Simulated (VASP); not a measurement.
Wanted: the native input for a VASP 6.6.1 run.

```yaml
Task: single point
Functional: PBE
Potentials_or_basis: VASP PAW PBE potentials, release 64 (Zn, S)
Cutoff: 520 eV
k_mesh: 12 × 12 × 4
Occupations: gaussian, width 0.02 eV
Spin: no spin polarisation
Dipole_correction: no
Further_INCAR_settings: ALGO = Normal; EDIFF = 1e-06; NBANDS = 26
```

The structure of ZnS lies in POSCAR:

```
ZnS
1.0
    3.7671855968      0.0000000000      0.0000000000
   -1.8835927984      3.2624784276      0.0000000000
    0.0000000000      0.0000000000      6.3802987780
Zn S
2 2
Direct
    0.3333333333      0.6666666667      0.0016907891
    0.6666666667      0.3333333333      0.5016907891
    0.3333333333      0.6666666667      0.3733092109
    0.6666666667      0.3333333333      0.8733092109
```

This cell differs from its parent crystal: biaxial strain in the a-b plane: -2.0 %.

These files were run (other wordings do the same):

INCAR

```
PREC     = Accurate       # precision mode
ENCUT    = 520            # plane-wave cutoff, eV
EDIFF    = 1E-6           # SCF threshold, eV
ISMEAR   = 0              # smearing method
SIGMA    = 0.02           # smearing width, eV
LREAL    = F              # projectors in reciprocal space
LASPH    = T              # aspherical terms in the spheres
NELM     = 100            # most SCF steps
ALGO     = Normal         # electronic algorithm
ISIF     = 2              # what is computed and relaxed
LWAVE    = F              # write WAVECAR
LCHARG   = T              # write CHGCAR
GGA      = PE             # functional
LELF     = T              # ELF
LVHAR    = T            
NBANDS   = 26             # bands
```

KPOINTS

```
regular mesh
0
Gamma
  12 12 4
```

Potentials or basis: VASP PAW PBE potentials, release 64 (Zn, S).

Launch:

```console
$ cat potpaw_PBE.64/Zn/POTCAR potpaw_PBE.64/S/POTCAR > POTCAR
$ mpirun -np 1 vasp_std > vasp.out
```

Results of the run:

```yaml
Pressure: 2.3 GPa
Largest_force: 0.107 eV/Å
Band_gap_on_the_k_mesh: 2.11 eV
```

Caveat: the cell differs from its parent crystal (biaxial strain in the a-b plane: -2.0 %).

Wall time 43 s on 1 thread of AMD EPYC 9R45 96-Core Processor (Zen 5), on a shared host, peak memory 0.21 GiB.
